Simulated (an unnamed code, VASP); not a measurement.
One calculation of SbPb, two programs

```
Sb Pb
1.0
     0.00000    3.16124    3.16124
     3.16124    0.00000    3.16124
     3.16124    3.16124    0.00000
Sb Pb
1 1
Direct
  0.50000 0.50000 0.50000
  0.00000 0.00000 0.00000
```

Alike in both runs: task single point; functional LDA; k mesh 6 × 6 × 6; occupations gaussian, width 0.1 eV; no spin polarisation.

|  | VASP | unnamed code |
| --- | --- | --- |
| version | VASP 6.6.1 | unnamed code |
| potentials or method | VASP PAW LDA potentials, release 64 (Sb, Pb_d) | scalar-relativistic, plane waves, PAW |
| plane-wave cutoff (eV) | 500 | 420 |
| valence electrons in the cell | 19 | 29 |

```csv
,VASP,unnamed code,unnamed code less VASP
gap on the k mesh at the Fermi level (eV),none,none,-
pressure (GPa),-2.9,-2.9,-0.02
```

LDA's correlation is that of Perdew and Zunger in VASP and of Perdew and Wang (1992) in the unnamed code. A gap of «none» marks a metal or a gap that the smearing closes. VASP's potentials hold 19 valence electrons a cell and the unnamed code's 29, so a difference there can come from the potentials and not from the codes.

Spin-orbit coupling is off throughout.

Cost of the runs:

|  | VASP | unnamed code |
| --- | --- | --- |
| wall time | not given | 0.79 s |
| run on | 1 core | 1 thread |
| processor | Intel Xeon 8259CL | Intel Xeon 6975P-C (Granite Rapids) |
| launch command | `mpirun -np 1 vasp_std > vasp.out` | `dft run input.yaml --threads 1 --pin off --max-ram 2048MiB --backend cpu --events-out ev --progress --plain --runs-dir out` |

Each run was timed once on a host shared with other jobs, which can slow it. A run may also have computed things that aren't shown. The unnamed code was a development build.
